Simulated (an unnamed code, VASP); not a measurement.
# HfN: VASP beside the unnamed code

```
Hf N
1.0
     0.00000    2.14462    2.23398
     2.14462    0.00000    2.23398
     2.14462    2.14462    0.00000
Hf N
1 1
Direct
  0.99842 0.00158 0.00158
  0.52014 0.47986 0.47986
```

Change from the starting cell: mode 4 frozen in at -0.090 Å, equal normal strain along x and y -0.0400.

Alike in both runs: task single point; functional LDA; k mesh 18 × 18 × 18; occupations gaussian, width 0.15 eV; no spin polarisation.

|  | VASP | unnamed code |
| --- | --- | --- |
| version | VASP 6.6.1 | unnamed code |
| potentials or method | VASP PAW LDA potentials, release 64 (Hf_pv, N), cutoff 520 eV | scalar-relativistic, plane waves, PAW |
| valence electrons in the cell | 15 | 31 |

The unnamed code gave:

| Item | Value |
| --- | --- |
| gap on the k mesh at the Fermi level (eV) | none |
| pressure (GPa) | 32.5 |
| traceless stress, the component that is largest in VASP (GPa) | -22.40 |
| rms of the force components (eV/Å) | 1.065 |

Question: Which values does VASP return?

Answer: gap on the k mesh at the Fermi level (eV): none; pressure (GPa): 31.6; traceless stress, the component that is largest in VASP (GPa): -22.65; rms of the force components (eV/Å): 1.083.

LDA's correlation is that of Perdew and Zunger in VASP and of Perdew and Wang (1992) in the unnamed code. Atom by atom the forces differ by 0.019 eV/Å (rms over components). A gap of «none» marks a metal or a gap that the smearing closes. Both programs put the cell under a high pressure, so it lies far from rest at this level. VASP's potentials hold 15 valence electrons a cell and the unnamed code's 31, so a difference there can come from the potentials and not from the codes.

Neither program's run includes spin-orbit coupling.

How long it took:

|  | VASP | unnamed code |
| --- | --- | --- |
| wall time | not given | 87 s |
| run on | 1 core | 1 thread |
| processor | Intel Xeon 6975P-C (Granite Rapids) | Arm Neoverse N1 |
| launch command | `mpirun -np 1 vasp_std > vasp.out` | `dft run input.yaml --threads 1 --pin off --max-ram 2048MiB --backend cpu --events-out ev --progress --plain --runs-dir out` |

Each time is that of a single run on a shared host, so it is rough. A time includes anything else that the run computed. The unnamed code was a development build. These times show the scale of the cost.
